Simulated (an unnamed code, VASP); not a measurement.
**Two plane-wave programs on K3RuW**

```
K Ru W
1.0
     2.52463    1.45760    5.72686
    -2.52463    1.45760    5.72686
     0.00000   -2.91520    5.72686
K Ru W
3 1 1
Direct
  0.59045 0.24654 0.90893
  0.90893 0.59045 0.24654
  0.24654 0.90893 0.59045
  0.08259 0.08259 0.08259
  0.41482 0.41482 0.41482
```

Alike in both runs: functional PBE; k mesh 3 × 3 × 3; occupations gaussian, width 0.2 eV; no spin polarisation.

The unnamed code relaxed the structure, and its values are those at the end. VASP's run is a single point on that final structure, the one shown.

```csv
,VASP,unnamed code
version,VASP 6.6.1,unnamed code
potentials or method,"VASP PAW PBE potentials, release 64 (K_sv, Ru_pv, W_sv)","scalar-relativistic, plane waves, PAW"
plane-wave cutoff (eV),500,420
valence electrons in the cell,55,57
```

|  | VASP | unnamed code | unnamed code less VASP |
| --- | --- | --- | --- |
| gap on the k mesh at the Fermi level (eV) | none | none | - |
| pressure (GPa) | 0.2 | 0.1 | -0.19 |
| rms of the force components (eV/Å) | 0.011 | 0.011 | +0.0004 |

A gap of «none» marks a metal or a gap that the smearing closes. VASP's potentials hold 55 valence electrons a cell and the unnamed code's 57, so a difference there can come from the potentials and not from the codes.

The k mesh is coarse, so the values compare programs but aren't converged. Spin-orbit coupling is off throughout.

How long it took:

- unnamed code: 29 s of wall time on 1 thread of an Intel Xeon 6975P-C (Granite Rapids), started by `dft run input.yaml --threads 1 --pin off --max-ram 2560MiB --backend cpu --events-out ev --progress --plain --runs-dir out`.

Each run was timed once on a shared host, so it is rough. The unnamed code's time covers its whole relaxation, of 14 steps. The unnamed code was a development build.
